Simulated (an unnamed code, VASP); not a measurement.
**Two plane-wave programs on WS2**

POSCAR

```
WS2
1.0
    3.2439172508      0.0000000000      0.0000000000
   -1.6219586254      2.7542301441      0.0000000000
    0.0000000000      0.0000000000     30.8325707176
W S
1 2
Direct
    0.3326249740      0.6652499481      0.2918991116
    0.6670208463      0.3340416926      0.3421274711
    0.6670208463      0.3340416926      0.2416707521
```

File INCAR.step1:

```
ALGO = Normal
DIPOL = 0.5 0.5 0.292
EDIFF = 1E-4
ENCUT = 520
GGA = PE
IDIPOL = 3
ISMEAR = 0
LASPH = True
LCHARG = False
LDIPOL = True
LREAL = False
LWAVE = True
NBANDS = 20
NELM = 60
PREC = Accurate
SIGMA = 0.01
```

Contents of INCAR.step2:

```
ALGO = Normal
DIPOL = 0.5 0.5 0.292
EDIFF = 1E-7
ENCUT = 520
IDIPOL = 3
ISIF = 2
ISMEAR = 0
ISTART = 1
LASPH = True
LCHARG = False
LDIPOL = True
LMIXTAU = True
LREAL = False
LWAVE = False
METAGGA = R2SCAN
NBANDS = 20
NELM = 60
PREC = Accurate
SIGMA = 0.01
```

File KPOINTS:

```
k-points
0
Gamma
  12 12 1
```

Input for the unnamed code:

```yaml
crystal:
  lattice:
    - [3.2439172508, 0.0, 0.0]
    - [-1.6219586254, 2.7542301441, 0.0]
    - [0.0, 0.0, 30.8325707176]
  atoms:
    - { symbol: W, position: [0.332624974, 0.6652499481, 0.2918991116] }
    - { symbol: S, position: [0.6670208463, 0.3340416926, 0.3421274711] }
    - { symbol: S, position: [0.6670208463, 0.3340416926, 0.2416707521] }
  periodic: [true, true, false]
kpoints:
  mp_grid: { grid: [12, 12, 1] }
  band_path:
    path:
      - [0.0, 0.0, 0.0]
      - [0.5, 0.0, 0.0]
      - [0.3333333333, 0.3333333333, 0.0]
      - [0.338542, 0.330729, 0.0]
    npoints: 1
hamiltonian:
  xc: r2scan
scf:
  occupations: { method: fixed }
  n_extra_bands: 4
output:
  forces: true
  stress: true
  eigenvalues: true
```

Change from the starting cell: uniaxial_x strain +2.0%.

Alike in both runs: task single point; functional r2SCAN; k mesh 12 × 12 × 1; no spin polarisation.

```csv
,VASP,unnamed code
version,VASP 6.6.1,unnamed code
potentials or method,"VASP PAW PBE potentials, release 64 (W_sv, S)","plane waves, PAW"
plane-wave cutoff (eV),520,500
occupations,"gaussian, width 0.01 eV",fixed
valence electrons in the cell,26,26
```

The unnamed code gave:

```
gap on the k mesh at the Fermi level (eV) : 1.64
rms of the force components (eV/Å)        : 0.001
```

**Question.** What did VASP give for the same quantities?

**Answer.** gap on the k mesh at the Fermi level (eV): 1.65; rms of the force components (eV/Å): 0.010.

VASP's potentials were made for PBE, not for r2SCAN. Atom by atom the forces differ by 0.009 eV/Å (rms over components).

Spin-orbit coupling is off throughout.

How long it took:

|  | unnamed code | VASP |
| --- | --- | --- |
| wall time | 21 s | not given |
| run on | 2 threads | 1 core |
| processor | AMD EPYC 7R13 (Zen 3) | Intel Xeon 6975P-C (Granite Rapids) |
| launch command | `dft run input.yaml --threads 2 --pin off --max-ram 20275MiB --backend cpu --events-out ev --progress --plain --runs-dir out` | `mpirun -np 1 vasp_std > vasp.out` |

Each time is that of a single run on a host shared with other jobs, which can slow it. A run may also have computed things that aren't shown. The unnamed code was a development build. These times show the scale of the cost.
